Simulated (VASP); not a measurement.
# Y (P6_3/mmc) in VASP: a series of runs, part 2 of 2

VASP 6.6.1. The steps go on from the part before.

## 4. Single point, LDA

File INCAR:

```
PREC = Accurate ; ENCUT = 520
EDIFF = 1E-6 ; ISMEAR = -1
SIGMA = 0.1 ; LREAL = F
LASPH = T ; NELM = 100
ALGO = Normal ; ISIF = 2
LWAVE = F ; LCHARG = F
GGA = CA ; NBANDS = 18
```

File KPOINTS:

```
regular mesh
0
Gamma
  10 10 6
```

File POSCAR:

```
Y
1.0
    3.5392700426      0.0000000000      0.0000000000
   -1.7696350213      3.0650977678      0.0000000000
    0.0000000000      0.0000000000      5.5248319794
Y
2
Direct
    0.3333333333      0.6666666667      0.2500000000
    0.6666666667      0.3333333333      0.7500000000
```

Potentials or basis: VASP PAW LDA potentials, release 64 (Y_sv).

Run with:

```console
> cat potpaw_LDA.64/Y_sv/POTCAR > POTCAR
> mpirun -np 1 vasp_std > vasp.out
```

OUTCAR:

```text
PREC = Accurate
   ENCUT = 520
   EDIFF = 1E-6
   ISMEAR = -1
   LREAL = F
   LASPH = T
   NELM = 100
   ISIF = 2
   GGA = CA

 ion  position               nearest neighbor table
   1  0.333  0.667  0.250-   2 3.44   2 3.44   2 3.44   2 3.44   2 3.44   2 3.44
   2  0.667  0.333  0.750-   1 3.44   1 3.44   1 3.44   1 3.44   1 3.44   1 3.44

  LATTYP: Found a hexagonal cell.
 ALAT       =     3.5392700426
 C/A-ratio  =     1.5610088840

  Lattice vectors:

 A1 = (   3.5392700426,   0.0000000000,   0.0000000000)
 A2 = (  -1.7696350213,   3.0650977678,   0.0000000000)
 A3 = (   0.0000000000,   0.0000000000,   5.5248319794)

Analysis of symmetry for initial positions (statically):
=====================================================================
 Subroutine PRICEL returns:
 Original cell was already a primitive cell.

 Routine SETGRP: Setting up the symmetry group for a
 hexagonal supercell.

 Subroutine GETGRP returns: Found 24 space group operations
 (whereof 12 operations were pure point group operations)
 out of a pool of 24 trial point group operations.

The static configuration has the point symmetry D_3d.
 The point group associated with its full space group is D_6h.

Analysis of symmetry for dynamics (positions and initial velocities):
=====================================================================
 Subroutine PRICEL returns:
 Original cell was already a primitive cell.

 Routine SETGRP: Setting up the symmetry group for a
 hexagonal supercell.

 Subroutine GETGRP returns: Found 24 space group operations
 (whereof 12 operations were pure point group operations)
 out of a pool of 24 trial point group operations.

The dynamic configuration has the point symmetry D_3d.
 The point group associated with its full space group is D_6h.

 Subroutine INISYM returns: Found 24 space group operations
 (whereof 12 operations are pure point group operations),
 and found     1 'primitive' translations

----------------------------------------------------------------------------------------

                                     Primitive cell

  volume of cell :      59.9345

  direct lattice vectors                    reciprocal lattice vectors
     3.539270043  0.000000000  0.000000000     0.282544137  0.163126934  0.000000000
    -1.769635021  3.065097768  0.000000000     0.000000000  0.326253867  0.000000000
     0.000000000  0.000000000  5.524831979     0.000000000  0.000000000  0.181000980

  length of vectors
     3.539270043  3.539270043  5.524831979     0.326253867  0.326253867  0.181000980

  position of ions in fractional coordinates (direct lattice)
     0.333333333  0.666666667  0.250000000
     0.666666667  0.333333333  0.750000000

  ion indices of the primitive-cell ions
   primitive index   ion index
                 1           1
                 2           2

----------------------------------------------------------------------------------------

 KPOINTS: regular mesh

Automatic generation of k-mesh.
 Grid dimensions read from file:
 generate k-points for:   10   10    6

 Generating k-lattice:

  Cartesian coordinates                     Fractional coordinates (reciprocal lattice)
     0.028254414  0.016312693  0.000000000     0.100000000  0.000000000  0.000000000
     0.000000000  0.032625387  0.000000000     0.000000000  0.100000000  0.000000000
     0.000000000  0.000000000  0.030166830     0.000000000  0.000000000  0.166666667

  Length of vectors
     0.032625387  0.032625387  0.030166830

  Shift w.r.t. Gamma in fractional coordinates (k-lattice)
     0.000000000  0.000000000  0.000000000

 Subroutine IBZKPT returns following result:
 ===========================================

 Found     56 irreducible k-points:

 Following reciprocal coordinates:
            Coordinates               Weight
  0.000000  0.000000  0.000000      1.000000
  0.100000  0.000000  0.000000      6.000000
  0.200000  0.000000  0.000000      6.000000
  0.300000  0.000000  0.000000      6.000000
  0.400000 -0.000000  0.000000      6.000000
  0.500000  0.000000  0.000000      3.000000
[... 16 lines left out ...]
  0.300000  0.100000  0.166667     24.000000
  0.400000  0.100000  0.166667     24.000000
 [... further k-points ...]
   k-points           NKPTS =     56   k-points in BZ     NKDIM =     56   number of bands    NBANDS=     18
   number of dos      NEDOS =    301   number of ions     NIONS =      2
   total plane-waves  NPLWV =  32928
   dimension x,y,z NGX =    28 NGY =   28 NGZ =   42
   dimension x,y,z NGXF=    56 NGYF=   56 NGZF=   84
   ions per type =               2
   NGX,Y,Z   is equivalent  to a cutoff of  13.15, 13.15, 12.64 a.u.
   NGXF,Y,Z  is equivalent  to a cutoff of  26.30, 26.30, 25.28 a.u.
 SYSTEM =  unknown system
   PREC   = accura    normal or accurate (medium, high low for compatibility)
   ISTART =      0    job   : 0-new  1-cont  2-samecut
   ICHARG =      2    charge: 1-file 2-atom 10-const
   ISPIN  =      1    spin polarized calculation?
   LNONCOLLINEAR =      F non collinear calculations
   LSORBIT =      F    spin-orbit coupling
   LASPH  =      T    aspherical Exc in radial PAW
   ENCUT  =  520.0 eV  38.22 Ry    6.18 a.u.   6.58  6.58 10.27*2*pi/ulx,y,z
   NELM   =    100;   NELMIN=  2; NELMDL= -5     # of ELM steps
   EDIFF  = 0.1E-05   stopping-criterion for ELM
   LREAL  =      F    real-space projection
   EDIFFG = 0.1E-04   stopping-criterion for IOM
   NSW    =      0    number of steps for IOM
   IBRION =     -1    ionic relax: 0-MD 1-quasi-New 2-CG
   NFREE  =      0    steps in history (QN), initial steepest desc. (CG)
   ISIF   =      2    stress and relaxation
   ISYM   =      2    0-nonsym 1-usesym 2-fastsym
   POTIM  = 0.5000    time-step for ionic-motion
   TEBEG  =    0.0;   TEEND  =   0.0 temperature during run
   PSTRESS=    0.0 pullay stress
   NELECT =      22.0000    total number of electrons
   NUPDOWN=      -1.0000    fix difference up-down
   EMIN   =  10.00;   EMAX   =-10.00  energy-range for DOS
   EFERMI =   0.00;   METHOD = LEGACY
   ISMEAR =    -1;   SIGMA  =   0.10  broadening in eV -4-tet -1-fermi 0-gaus
   EFERMI_NEDOS =   21; number of points for ismear=-14 and -15
   IALGO  =     38    algorithm
   IMIX   =      4    mixing-type and parameters
     AMIX     =   0.40;   BMIX     =  1.00
     AMIX_MAG =   1.60;   BMIX_MAG =  1.00
  volume/ion in A,a.u.               =      29.97       202.23
  Fermi-wavevector in a.u.,A,eV,Ry     =   1.172168  2.215077 18.694117  1.373979
  Thomas-Fermi vector in A             =   2.308601
   LORBIT       =      0    0 simple, 1 ext, 2 COOP (PROOUT), +10 PAW based schemes
   GGA     = CA    functional components
   LHFCALC =     F    Hartree Fock is set to
   AEXX    =    0.0000 exact exchange contribution
   IVDW    =     0    specifies the selected vdW correction
   LEPSILON=     F    determine dielectric tensor
   LRPA    =     F    only Hartree local field effects (RPA)
 non-spin polarized calculation
  energy-cutoff  :      520.00
  volume of cell :       59.93
 maximum number of plane-waves:      1641
 NGX is ok and might be reduce to    28
   NGX = 13   NGY = 13   NGZ = 21

 number of electron      22.0000000 magnetization

 Free energy of the ion-electron system (eV)
  ---------------------------------------------------
  ext. energy  EPLUGINS =         0.00000000
  ---------------------------------------------------
  free energy    TOTEN  =       -13.95309018 eV

  energy without entropy =      -13.84084256  energy(sigma->0) =      -13.89696637

 E-fermi :   3.2911     XC(G=0): -10.0044

 val. band max:        3.2079518433   @ k =   0.2000   0.1000   0.0000
 cond. band min:       3.2924474137   @ k =   0.4000   0.1000   0.0000
 fundamental gap:      0.0844955704
 Fermi energy:         3.2911473335

 k-point     1 :       0.0000    0.0000    0.0000
  band No.  band energies     occupation
      1     -38.9532      2.00000
      2     -38.8393      2.00000
      3     -19.4909      2.00000
      4     -18.8327      2.00000
      5     -18.8327      2.00000
      6     -18.7089      2.00000
[... 10 lines left out ...]
     17       6.1774      0.00000
     18       6.1774      0.00000
[... 463 lines left out ...]
 k-point    24 :       0.4000    0.1000    0.1667
  band No.  band energies     occupation
      1     -38.8598      2.00000
      2     -38.8273      2.00000
      3     -19.3638      2.00000
      4     -19.2339      2.00000
      5     -19.0841      2.00000
      6     -18.9894      2.00000
[... 10 lines left out ...]
     17       8.4696      0.00000
     18       8.7472      0.00000

 [... further k-points ...]

------------------------ aborting loop because EDIFF is reached ----------------------------------------

  FORCE on cell =-STRESS in cart. coord.  units (eV):
  Direction    XX          YY          ZZ          XY          YZ          ZX
  --------------------------------------------------------------------------------------
  -------------------------------------------------------------------------------------
  Total       -0.0362494     -0.0362494     -0.0306567      0.0000000     -0.0000000      0.0000000
  in kB       -0.9690245     -0.9690245     -0.8195193      0.0000000     -0.0000000      0.0000000
  external PRESSURE =      -0.9191895 kB  Pullay stress =       0.0000000 kB

 VOLUME and BASIS-vectors are now :
 -----------------------------------------------------------------------------
  energy-cutoff  :      520.00
  volume of cell :       59.93
      direct lattice vectors                 reciprocal lattice vectors
     3.539270043  0.000000000  0.000000000     0.282544137  0.163126934  0.000000000
    -1.769635021  3.065097768  0.000000000     0.000000000  0.326253867  0.000000000
     0.000000000  0.000000000  5.524831979     0.000000000  0.000000000  0.181000980

 POSITION                                       TOTAL-FORCE (eV/Angst)
 -----------------------------------------------------------------------------------
     -0.00000      2.04340      1.38121        -0.000000      0.000000      0.000000
      1.76964      1.02170      4.14362         0.000000     -0.000000      0.000000
 -----------------------------------------------------------------------------------
    total drift:                               -0.000000      0.000000     -0.000000

  FREE ENERGIE OF THE ION-ELECTRON SYSTEM (eV)
  ---------------------------------------------------
  free  energy   TOTEN  =       -13.9530901793 eV

  energy  without entropy=      -13.8408425638  energy(sigma->0) =      -13.89696637
```

stdout:

```text
POSCAR found type information on POSCAR Y
 POSCAR found :  1 types and       2 ions
 scaLAPACK will be used
 LDA part: xc-table for (Slater(with rela. corr.)+CA(PZ))
 , standard interpolation
 POSCAR, INCAR and KPOINTS ok, starting setup
 FFT: planning ... GRIDC
 FFT: planning ... GRID_SOFT
 FFT: planning ... GRID
 WAVECAR not read
 entering main loop
```

It took 53 s on 1 thread of Intel Xeon 8259CL, shared host; peak memory 0.2 GiB.

Results:

* Free energy: -13.9531 eV
* Pressure: -0.1 GPa
* Band gap on the k mesh: zero (bands 11 and 12 overlap by 1.76 eV)

## 5. Single point, LDA

File INCAR:

```
SYSTEM = Y
PREC = Accurate ; ENCUT = 520
EDIFF = 1E-7 ; ISMEAR = -1
SIGMA = 0.1 ; LREAL = .FALSE.
LASPH = .TRUE. ; NELM = 80
ALGO = Normal ; ISIF = 2
LWAVE = .FALSE. ; LCHARG = .FALSE.
NBANDS = 18
```

File KPOINTS:

```
regular mesh
0
G
  10 10 6
  0 0 0
```

POSCAR is that of step 4.

Run with:

```console
> cat potpaw_LDA.64/Y_sv/POTCAR > POTCAR
> mpirun -np 1 vasp_std > vasp.out
```

Run time: 58 s. Hardware: 1 thread of Intel Xeon 8259CL, shared host; peak memory 0.2 GiB.

It converged, with:

```yaml
Free_energy: -13.9531 eV
Pressure: -0.1 GPa
Band_gap_on_the_k_mesh: zero (bands 11 and 12 overlap by 1.76 eV)
```

Levels at points of the mesh, in eV from the Fermi level:
```
           k point  band 8  band 9  band 10  band 11  band 12  band 13  band 14  band 15
(0.00, 0.00, 0.00)  -21.95   -4.81    -2.02     1.31     1.76     1.76     2.14     2.44
(0.50, 0.00, 0.00)  -22.07   -1.72    -1.38    -0.96     0.09     1.43     1.56     2.24
(0.00, 0.00, 0.50)  -22.06   -3.25    -3.25     0.99     0.99     1.66     1.66     1.66
(0.50, 0.00, 0.50)  -22.16   -1.81    -1.81     0.03     0.03     1.68     1.68     2.91
```

## 6. Overview

```csv
k mesh,gap on the mesh (eV),pressure (GPa)
6 × 6 × 4,none,0.0
8 × 8 × 5,none,-0.1
10 × 10 × 6,none,-0.1
```

Alike in all rows: task single point; level LDA; potentials or basis VASP PAW LDA potentials, release 64 (Y_sv); no spin polarisation; cell as given; cutoff (eV) 520; smearing fermi-dirac 0.1 eV.

Absolute energies hang on the potentials; compare differences alone.

The gap in the log of VASP goes by the Fermi energy; the results here count the filled bands.